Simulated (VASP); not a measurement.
# Cu3Sn (Fm-3m) in VASP: single point with LDA

Aim: the single point of Cu3Sn with LDA.

Program: VASP 6.6.1. These are calculated values, not measurements. Logs are shortened: lines on timing, memory, paths and dates and some standing lists are left out, and cuts for length are marked.

## (1) The cell of the first run

Symmetry: Fm-3m, No. 225, cubic system. Conventional cell: a = 6.166 Å, b = 6.166 Å, c = 6.166 Å, α = 90.00°, β = 90.00°, γ = 90.00°. Cu (site symmetry m-3m) has 8 Cu at 2.67 Å and 6 Sn at 3.08 Å within 3.5 Å. Cu (site symmetry -43m) has 4 Sn at 2.67 Å and 10 Cu at 2.67 to 3.08 Å within 3.5 Å. Sn (site symmetry m-3m) has 14 Cu at 2.67 to 3.08 Å within 3.5 Å.

## (2) Single point, LDA

File INCAR:

```
  PREC = Accurate
  ENCUT = 600
  EDIFF = 1E-6
  ISMEAR = 0
  SIGMA = 0.1
  LREAL = F
  LASPH = T
  NELM = 120
  ALGO = Normal
  ISIF = 2
  LWAVE = F
  LCHARG = F
  NBANDS = 32
  GGA_COMPAT = F
```

File KPOINTS:

```
regular mesh
0
Gamma
  6 6 6
```

File POSCAR:

```
Cu3Sn
1.0
    0.0000000000      3.0830250000      3.0830250000
    3.0830250000      0.0000000000      3.0830250000
    3.0830250000      3.0830250000      0.0000000000
Cu Sn
3 1
Direct
    0.5000000000      0.5000000000      0.5000000000
    0.7500000000      0.7500000000      0.7500000000
    0.2500000000      0.2500000000      0.2500000000
    0.0000000000      0.0000000000      0.0000000000
```

Potentials or basis: VASP PAW LDA potentials, release 64 (Cu, Sn_d).

The run is started by

```bash
$ cat potpaw_LDA.64/Cu/POTCAR potpaw_LDA.64/Sn_d/POTCAR > POTCAR
$ mpirun -np 1 vasp_std > vasp.out
```

OUTCAR:

```text
PREC = Accurate
   ENCUT = 600
   EDIFF = 1E-6
   ISMEAR = 0
   LREAL = F
   LASPH = T
   NELM = 120
   ISIF = 2

 ion  position               nearest neighbor table
   1  0.500  0.500  0.500-   3 2.67   2 2.67   3 2.67   2 2.67   3 2.67   3 2.67   2 2.67   2 2.67
                             4 3.08   4 3.08   4 3.08   4 3.08   4 3.08   4 3.08
   2  0.750  0.750  0.750-   1 2.67   1 2.67   4 2.67   4 2.67   1 2.67   1 2.67   4 2.67   4 2.67

   3  0.250  0.250  0.250-   4 2.67   1 2.67   4 2.67   1 2.67   4 2.67   4 2.67   1 2.67   1 2.67

   4  0.000  0.000  0.000-   2 2.67   2 2.67   3 2.67   3 2.67   2 2.67   2 2.67   3 2.67   3 2.67
                             1 3.08   1 3.08   1 3.08   1 3.08   1 3.08   1 3.08

  LATTYP: Found a face centered cubic cell.
 ALAT       =     6.1660500000

  Lattice vectors:

 A1 = (   0.0000000000,   3.0830250000,   3.0830250000)
 A2 = (   3.0830250000,   0.0000000000,   3.0830250000)
 A3 = (   3.0830250000,   3.0830250000,   0.0000000000)

Analysis of symmetry for initial positions (statically):
=====================================================================
 Subroutine PRICEL returns:
 Original cell was already a primitive cell.

 Routine SETGRP: Setting up the symmetry group for a
 face centered cubic supercell.

 Subroutine GETGRP returns: Found 48 space group operations
 (whereof 48 operations were pure point group operations)
 out of a pool of 48 trial point group operations.

The static configuration has the point symmetry O_h .

Analysis of symmetry for dynamics (positions and initial velocities):
=====================================================================
 Subroutine PRICEL returns:
 Original cell was already a primitive cell.

 Routine SETGRP: Setting up the symmetry group for a
 face centered cubic supercell.

 Subroutine GETGRP returns: Found 48 space group operations
 (whereof 48 operations were pure point group operations)
 out of a pool of 48 trial point group operations.

The dynamic configuration has the point symmetry O_h .

 Subroutine INISYM returns: Found 48 space group operations
 (whereof 48 operations are pure point group operations),
 and found     1 'primitive' translations

----------------------------------------------------------------------------------------

                                     Primitive cell

  volume of cell :      58.6086

  direct lattice vectors                    reciprocal lattice vectors
     0.000000000  3.083025000  3.083025000    -0.162178380  0.162178380  0.162178380
     3.083025000  0.000000000  3.083025000     0.162178380 -0.162178380  0.162178380
     3.083025000  3.083025000  0.000000000     0.162178380  0.162178380 -0.162178380

  length of vectors
     4.360055768  4.360055768  4.360055768     0.280901194  0.280901194  0.280901194

  position of ions in fractional coordinates (direct lattice)
     0.500000000  0.500000000  0.500000000
     0.750000000  0.750000000  0.750000000
     0.250000000  0.250000000  0.250000000
     0.000000000  0.000000000  0.000000000

  ion indices of the primitive-cell ions
   primitive index   ion index
                 1           1
                 2           2
                 3           3
                 4           4

----------------------------------------------------------------------------------------

 KPOINTS: regular mesh

Automatic generation of k-mesh.
 Grid dimensions read from file:
 generate k-points for:    6    6    6

 Generating k-lattice:

  Cartesian coordinates                     Fractional coordinates (reciprocal lattice)
    -0.027029730  0.027029730  0.027029730     0.166666667  0.000000000  0.000000000
     0.027029730 -0.027029730  0.027029730     0.000000000  0.166666667  0.000000000
     0.027029730  0.027029730 -0.027029730     0.000000000  0.000000000  0.166666667

  Length of vectors
     0.046816866  0.046816866  0.046816866

  Shift w.r.t. Gamma in fractional coordinates (k-lattice)
     0.000000000  0.000000000  0.000000000

 Subroutine IBZKPT returns following result:
 ===========================================

 Found     16 irreducible k-points:

 Following reciprocal coordinates:
            Coordinates               Weight
  0.000000  0.000000  0.000000      1.000000
  0.166667  0.000000  0.000000      8.000000
  0.333333  0.000000  0.000000      8.000000
  0.500000  0.000000  0.000000      4.000000
  0.166667  0.166667  0.000000      6.000000
  0.333333  0.166667  0.000000     24.000000
[... 8 lines left out ...]
 -0.333333  0.333333  0.166667     24.000000
 -0.333333  0.500000  0.166667     12.000000
   k-points           NKPTS =     16   k-points in BZ     NKDIM =     16   number of bands    NBANDS=     32
   number of dos      NEDOS =    301   number of ions     NIONS =      4
   total plane-waves  NPLWV =  46656
   dimension x,y,z NGX =    36 NGY =   36 NGZ =   36
   dimension x,y,z NGXF=    72 NGYF=   72 NGZF=   72
   ions per type =               3   1
   NGX,Y,Z   is equivalent  to a cutoff of  13.73, 13.73, 13.73 a.u.
   NGXF,Y,Z  is equivalent  to a cutoff of  27.45, 27.45, 27.45 a.u.
 SYSTEM =  unknown system
   PREC   = accura    normal or accurate (medium, high low for compatibility)
   ISTART =      0    job   : 0-new  1-cont  2-samecut
   ICHARG =      2    charge: 1-file 2-atom 10-const
   ISPIN  =      1    spin polarized calculation?
   LNONCOLLINEAR =      F non collinear calculations
   LSORBIT =      F    spin-orbit coupling
   LASPH  =      T    aspherical Exc in radial PAW
   ENCUT  =  600.0 eV  44.10 Ry    6.64 a.u.   8.71  8.71  8.71*2*pi/ulx,y,z
   NELM   =    120;   NELMIN=  2; NELMDL= -5     # of ELM steps
   EDIFF  = 0.1E-05   stopping-criterion for ELM
   LREAL  =      F    real-space projection
   EDIFFG = 0.1E-04   stopping-criterion for IOM
   NSW    =      0    number of steps for IOM
   IBRION =     -1    ionic relax: 0-MD 1-quasi-New 2-CG
   NFREE  =      0    steps in history (QN), initial steepest desc. (CG)
   ISIF   =      2    stress and relaxation
   ISYM   =      2    0-nonsym 1-usesym 2-fastsym
   POTIM  = 0.5000    time-step for ionic-motion
   TEBEG  =    0.0;   TEEND  =   0.0 temperature during run
   PSTRESS=    0.0 pullay stress
   NELECT =      47.0000    total number of electrons
   NUPDOWN=      -1.0000    fix difference up-down
   EMIN   =  10.00;   EMAX   =-10.00  energy-range for DOS
   EFERMI =   0.00;   METHOD = LEGACY
   ISMEAR =     0;   SIGMA  =   0.10  broadening in eV -4-tet -1-fermi 0-gaus
   EFERMI_NEDOS =   21; number of points for ismear=-14 and -15
   IALGO  =     38    algorithm
   IMIX   =      4    mixing-type and parameters
     AMIX     =   0.40;   BMIX     =  1.00
     AMIX_MAG =   1.60;   BMIX_MAG =  1.00
  volume/ion in A,a.u.               =      14.65        98.88
  Fermi-wavevector in a.u.,A,eV,Ry     =   1.520969  2.874215 31.474999  2.313347
  Thomas-Fermi vector in A             =   2.629748
   LORBIT       =      0    0 simple, 1 ext, 2 COOP (PROOUT), +10 PAW based schemes
   GGA     = CA    functional components
   LHFCALC =     F    Hartree Fock is set to
   AEXX    =    0.0000 exact exchange contribution
   IVDW    =     0    specifies the selected vdW correction
   LEPSILON=     F    determine dielectric tensor
   LRPA    =     F    only Hartree local field effects (RPA)
 non-spin polarized calculation
 Gauss-broadening in eV      SIGMA  =   0.10
  energy-cutoff  :      600.00
  volume of cell :       58.61
 maximum number of plane-waves:      1980
   NGX = 17   NGY = 17   NGZ = 17

 number of electron      47.0000021 magnetization

 Free energy of the ion-electron system (eV)
  ---------------------------------------------------
  ext. energy  EPLUGINS =         0.00000000
  ---------------------------------------------------
  free energy    TOTEN  =       -18.22014110 eV

  energy without entropy =      -18.20977288  energy(sigma->0) =      -18.21495699

 E-fermi :   8.5063     XC(G=0): -12.4480

 val. band max:        8.4515336052   @ k =   0.3333   0.1667   0.0000
 cond. band min:       8.7495615547   @ k =   0.1667   0.1667   0.0000
 fundamental gap:      0.2980279495
 Fermi energy:         8.5063354844

 k-point     1 :       0.0000    0.0000    0.0000
  band No.  band energies     occupation
      1     -12.8790      2.00000
      2     -12.8790      2.00000
      3     -12.8790      2.00000
      4     -12.8305      2.00000
      5     -12.8305      2.00000
      6      -2.5670      2.00000
[... 24 lines left out ...]
     31      13.7876      0.00000
     32      13.7876      0.00000

 k-point     2 :       0.1667    0.0000    0.0000
  band No.  band energies     occupation
      1     -12.8790      2.00000
      2     -12.8769      2.00000
      3     -12.8769      2.00000
      4     -12.8298      2.00000
      5     -12.8298      2.00000
      6      -2.2435      2.00000
[... 24 lines left out ...]
     31      13.9632      0.00000
     32      15.9741      0.00000

 k-point     3 :       0.3333    0.0000    0.0000
  band No.  band energies     occupation
      1     -12.8790      2.00000
      2     -12.8730      2.00000
      3     -12.8730      2.00000
      4     -12.8281      2.00000
      5     -12.8281      2.00000
      6      -1.3346      2.00000
[... 24 lines left out ...]
     31      15.9192      0.00000
     32      20.3105      0.00000

 k-point     4 :       0.5000    0.0000    0.0000
  band No.  band energies     occupation
      1     -12.8791      2.00000
      2     -12.8713      2.00000
      3     -12.8713      2.00000
      4     -12.8269      2.00000
      5     -12.8269      2.00000
      6      -0.4654      2.00000
[... 24 lines left out ...]
     31      18.5230      0.00000
     32      18.6588      0.00000

 k-point     5 :       0.1667    0.1667    0.0000
  band No.  band energies     occupation
      1     -12.8819      2.00000
      2     -12.8746      2.00000
      3     -12.8746      2.00000
      4     -12.8319      2.00000
      5     -12.8278      2.00000
      6      -2.1366      2.00000
[... 304 lines left out ...]
     31      19.2114      0.00000
     32      20.4820      0.00000

 k-point    14 :       0.5000    0.3333    0.1667
  band No.  band energies     occupation
      1     -12.8814      2.00000
      2     -12.8706      2.00000
      3     -12.8661      2.00000
      4     -12.8329      2.00000
      5     -12.8243      2.00000
      6      -0.6157      2.00000
[... 24 lines left out ...]
     31      17.8875      0.00000
     32      19.4659      0.00000

 k-point    15 :      -0.3333    0.3333    0.1667
  band No.  band energies     occupation
      1     -12.8765      2.00000
      2     -12.8748      2.00000
      3     -12.8640      2.00000
      4     -12.8324      2.00000
      5     -12.8246      2.00000
      6       0.0414      2.00000
[... 24 lines left out ...]
     31      18.9805      0.00000
     32      19.4246      0.00000

 k-point    16 :      -0.3333    0.5000    0.1667
  band No.  band energies     occupation
      1     -12.8833      2.00000
      2     -12.8687      2.00000
      3     -12.8613      2.00000
      4     -12.8357      2.00000
      5     -12.8224      2.00000
      6       0.2547      2.00000
[... 24 lines left out ...]
     31      19.3094      0.00000
     32      20.5347      0.00000

------------------------ aborting loop because EDIFF is reached ----------------------------------------

  FORCE on cell =-STRESS in cart. coord.  units (eV):
  Direction    XX          YY          ZZ          XY          YZ          ZX
  --------------------------------------------------------------------------------------
  -------------------------------------------------------------------------------------
  Total       -3.6116522     -3.6116522     -3.6116522     -0.0000000     -0.0000000     -0.0000000
  in kB      -98.7314167    -98.7314167    -98.7314167     -0.0000000     -0.0000000     -0.0000000
  external PRESSURE =     -98.7314167 kB  Pullay stress =       0.0000000 kB

 VOLUME and BASIS-vectors are now :
 -----------------------------------------------------------------------------
  energy-cutoff  :      600.00
  volume of cell :       58.61
      direct lattice vectors                 reciprocal lattice vectors
     0.000000000  3.083025000  3.083025000    -0.162178380  0.162178380  0.162178380
     3.083025000  0.000000000  3.083025000     0.162178380 -0.162178380  0.162178380
     3.083025000  3.083025000  0.000000000     0.162178380  0.162178380 -0.162178380

 POSITION                                       TOTAL-FORCE (eV/Angst)
 -----------------------------------------------------------------------------------
      3.08303      3.08303      3.08303         0.000000     -0.000000     -0.000000
      4.62454      4.62454      4.62454         0.000000      0.000000     -0.000000
      1.54151      1.54151      1.54151        -0.000000     -0.000000      0.000000
      0.00000      0.00000      0.00000         0.000000     -0.000000     -0.000000
 -----------------------------------------------------------------------------------
    total drift:                                0.000000      0.000000      0.000000

  FREE ENERGIE OF THE ION-ELECTRON SYSTEM (eV)
  ---------------------------------------------------
  free  energy   TOTEN  =       -18.2201410970 eV

  energy  without entropy=      -18.2097728841  energy(sigma->0) =      -18.21495699
```

It used 54 s of CPU time on 1 thread of Intel Xeon 8481C (shared host).

Results:

```yaml
Free_energy: -18.2201 eV
Pressure: -9.9 GPa
Band_gap_on_the_k_mesh: zero (an odd number of electrons rules out a gap without spin polarisation)
```

Caveat: the cell stands under tension; spin-orbit coupling is left out, which moves the levels of the heavy elements.

The gap in the log of VASP goes by the Fermi energy; the results here count the filled bands.